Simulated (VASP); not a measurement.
Set up this calculation in VASP 6.6.1, as the native input.

```yaml
Task: single point
Functional: PBEsol
Potentials_or_basis: VASP PAW PBE potentials, release 64 (Al, N)
Cutoff: 600 eV
k_mesh: 8 × 8 × 3
Occupations: gaussian, width 0.05 eV
Spin: no spin polarisation
Dipole_correction: no
Further_INCAR_settings: ALGO = Normal; EDIFF = 1e-06; NBANDS = 26
```

The structure of AlN lies in POSCAR:

```
AlN
1.0
   -3.1137929129      0.0000000000      0.0000000000
   -1.5568964565     -2.6966237647      0.0000000000
   -0.3892241141     -0.6741559412     11.1671109118
Al N
4 4
Direct
    0.3333333333      0.1315070461      0.8073051491
    0.3333333333      0.2430747446      0.3610343548
    0.6666666667      0.6321919272      0.1378989577
    0.6666666667      0.5206242287      0.5841697520
    0.3333333333      0.3120242235      0.0852364394
    0.3333333333      0.2004565249      0.5315072336
    0.6666666667      0.5895737075      0.3083718365
    0.6666666667      0.4780060090      0.7546426307
```

This cell differs from its parent crystal: the part above a cut slid along it.

One way to write it, as run:

INCAR

```
SYSTEM = AlN
PREC = Accurate
ENCUT = 600
EDIFF = 1E-6
ISMEAR = 0
SIGMA = 0.05
LREAL = .False.
LASPH = .True.
NELM = 120
ALGO = Normal
ISIF = 2
LWAVE = .False.
LCHARG = .False.
GGA = PS
NBANDS = 26
GGA_COMPAT = .False.
```

KPOINTS

```
regular mesh
0
Gamma
  8 8 3
  0 0 0
```

Potentials or basis: VASP PAW PBE potentials, release 64 (Al, N).

Launch:

```bash
$ cat potpaw_PBE.64/Al/POTCAR potpaw_PBE.64/N/POTCAR > POTCAR
$ mpirun -np 1 vasp_std > vasp.out
```

It gave:

```yaml
Pressure: -4.1 GPa
Largest_force: 2.222 eV/Å
Band_gap_on_the_k_mesh: 0.37 eV
```

Caveat: the cell differs from its parent crystal (the part above a cut slid along it); the stress differs along the axes, from -9 to -1 GPa; semilocal functionals underestimate gaps, and a narrow one can read as zero; the PAW data sets were made with another functional, which shifts forces and pressure a little.

Wall time 11 min on 1 thread of Oxide Virtual Turin-like Processor, on a shared host, peak memory 0.35 GiB.
